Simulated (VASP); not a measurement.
Input of a VASP 6.6.1 run:

File INCAR:

```
  PREC = Accurate
  ENCUT = 500
  EDIFF = 1E-6
  ISMEAR = 0
  SIGMA = 0.15
  LREAL = F
  LASPH = T
  NELM = 120
  ALGO = Normal
  ISIF = 2
  LWAVE = F
  LCHARG = F
  GGA = PS
  NBANDS = 14
  GGA_COMPAT = F
```

The input KPOINTS:

```
Automatic mesh
0
Gamma
  22 22 22
```

Contents of POSCAR:

```
Rh
1.0
    0.0000000000      1.9585965000      1.9015500000
    1.9585965000      0.0000000000      1.9015500000
    1.9585965000      1.9585965000      0.0000000000
Rh
1
Direct
    0.0000000000      0.0000000000      0.0000000000
```

Potentials or basis: VASP PAW PBE potentials, release 64 (Rh_pv).

The run is started by

```bash
$ cat potpaw_PBE.64/Rh_pv/POTCAR > POTCAR
$ mpirun -np 1 vasp_std > vasp.out
```

Task: What does it give for the band gap on the k mesh?

Result: Zero (an odd number of electrons rules out a gap without spin polarisation).

Task: What does it give for the pressure?

Result: -18.5 GPa.

Stress tensor (GPa, compression positive):
```
-20.54   0.00   0.00
  0.00 -20.54   0.00
  0.00   0.00 -14.57
```

Caveat: the cell differs from its parent crystal (strain +0.030 along x and y, +0.000 along z); the stress differs along the axes, from -21 to -15 GPa; the PAW data sets were made with another functional, which shifts forces and pressure a little.

Run time: the PBEsol single point behind this needed 3.2 min on one MPI rank of Intel Xeon 8481C. The host was shared with other jobs, which can slow a run.
